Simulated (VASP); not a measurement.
Here is a VASP 6.6.1 calculation.

The input INCAR:

```
  AGGAC = 1.0
  AGGAX = 1.0
  ALDAC = 0.0
  ALDAX = 1.0
  ALGO = Normal
  EDIFF = 1E-6
  ENCUT = 520
  GGA = B5
  ISIF = 2
  ISMEAR = -1
  LASPH = True
  LCHARG = False
  LREAL = False
  LWAVE = False
  NBANDS = 58
  NELM = 60
  PREC = Accurate
  SIGMA = 0.1
```

The input KPOINTS:

```
k-points
0
Gamma
  7 7 7
```

POSCAR

```
Cr
1.0
    4.5914159174      0.0000000000      0.0000000000
    0.0000000000      4.5914159174      0.0000000000
    0.0000000000      0.0000000000      4.5914159174
Cr
8
Direct
    0.0000000000      1.0000000000      1.0000000000
    0.5000000000      0.5000000000      0.5000000000
    0.2500000000      0.0000000000      0.5000000000
    0.7500000000      0.0000000000      0.5000000000
    0.5000000000      0.2500000000      1.0000000000
    0.5000000000      0.7500000000      1.0000000000
    0.0000000000      0.5000000000      0.2500000000
    1.0000000000      0.5000000000      0.7500000000
```

Potentials or basis: VASP PAW PBE potentials, release 64 (Cr_pv).

Launch:

```sh
$ cat potpaw_PBE.64/Cr_pv/POTCAR > POTCAR
$ mpirun -np 1 vasp_std > vasp.out
```

**Question.** Estimate the pressure.

**Answer.** -0.1 GPa.

**Question.** What does it give for the band gap on the k mesh?

**Answer.** Zero (band 48 reaches 10.68 eV, above the bottom of band 49 at 10.36 eV).

Caveat: the PAW data sets were made with another functional, which shifts forces and pressure a little; the run has no spin polarisation. Spin polarisation is off, so any magnetic state and its effect on volume and gap are missing.

Time and hardware: the BLYP single point behind this (8 atoms in its input) took 5 min (wall time) on one MPI rank of AMD EPYC 7R43 (Zen 3). The host was shared with other jobs, which can slow a run.
